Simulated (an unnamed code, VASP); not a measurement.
## In2Se3 in VASP and in the unnamed code

```xyz
5
Lattice="3.9754 0.0000 0.0000 1.9861 3.4440 0.0000 0.0164 0.0283 9.8641" Properties=species:S:1:pos:R:3 pbc="T T T"
In    2.0014    1.1738    7.9936
In    3.9765    2.2985    1.8705
Se    0.0000    0.0000    0.0000
Se    1.9886    1.1498    3.1926
Se    3.9893    2.3226    6.6715
```

Alike in both runs: task single point; functional r2SCAN; k mesh 6 × 6 × 2; occupations gaussian, width 0.1 eV; no spin polarisation.

|  | VASP | unnamed code |
| --- | --- | --- |
| version | VASP 6.6.1 | unnamed code |
| potentials or method | VASP PAW PBE potentials, release 64 (In_d, Se) | scalar-relativistic, plane waves, PAW |
| plane-wave cutoff (eV) | 550 | 500 |
| valence electrons in the cell | 44 | 74 |

```tsv
	VASP	unnamed code	unnamed code less VASP
gap on the k mesh at the Fermi level (eV)	0.49	0.51	+0.013
least direct gap on the mesh (eV)	0.88	0.89	+0.011
pressure (GPa)	0.0	0.0	-0.08
rms of the force components (eV/Å)	0.006	0.008	+0.0023
```

VASP's potentials were made for PBE, not for r2SCAN. Atom by atom the forces differ by 0.003 eV/Å (rms over components). VASP's potentials hold 44 valence electrons a cell and the unnamed code's 74, so a difference there can come from the potentials and not from the codes.

Time and hardware:

- unnamed code: 8.5 s of wall time on 1 thread of an AMD EPYC 9R45 (Zen 5), started by `dft run input.yaml --threads 1 --pin off --max-ram 2560MiB --backend cpu --events-out ev --progress --plain --runs-dir out`.

Each time is that of a single run on a shared host, so it is rough. A time includes anything else that the run computed. The unnamed code was a development build.
